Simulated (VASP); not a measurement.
Input of a VASP 6.6.1 run:

Contents of INCAR:

```
SYSTEM = HfC
PREC     = Accurate       ! precision mode
ENCUT    = 520            ! plane-wave cutoff, eV
EDIFF    = 1E-6           ! SCF threshold, eV
ISMEAR   = 0              ! smearing method
SIGMA    = 0.05           ! smearing width, eV
LREAL    = .False.        ! projectors in reciprocal space
LASPH    = .True.         ! aspherical terms in the spheres
NELM     = 80             ! most SCF steps
ALGO     = Normal         ! electronic algorithm
ISIF     = 2              ! what is computed and relaxed
LWAVE    = .False.        ! write WAVECAR
LCHARG   = .False.        ! write CHGCAR
GGA      = PE             ! functional
NBANDS   = 22             ! bands
```

The input KPOINTS:

```
Automatic mesh
0
Gamma
  12 12 8
  0 0 0
```

Contents of POSCAR:

```
HfC
1.0
    3.3299329653      0.0000000000      0.0000000000
   -1.6649664827      2.9703207371      0.0000000000
    0.0000000000      0.0000000000      5.2274907433
Hf C
2 2
Direct
    0.3333333333      0.6666666667      0.2500000000
    0.6666666667      0.3333333333      0.7500000000
    0.0000000000      0.0000000000      0.0000000000
    0.0000000000      0.0000000000      0.5000000000
```

Potentials or basis: VASP PAW PBE potentials, release 64 (Hf_pv, C).

Launch:

```console
$ cat potpaw_PBE.64/Hf_pv/POTCAR potpaw_PBE.64/C/POTCAR > POTCAR
$ mpirun -np 1 vasp_std > vasp.out
```

(1) Estimate the band gap on the k mesh.

(2) What does it give for the pressure?

Answers

(1) zero (bands 14 and 15 overlap by 1.47 eV).

(2) -7.3 GPa.

Caveat: the stress differs along the axes, from -13 to -4 GPa; spin-orbit coupling is left out, which moves the levels of the heavy elements.

Time and hardware: the PBE single point behind this (4 atoms in its input) took 2 min of wall time on one MPI rank of Intel Xeon 6975P-C (Granite Rapids). The host was shared with other jobs, which can slow a run.
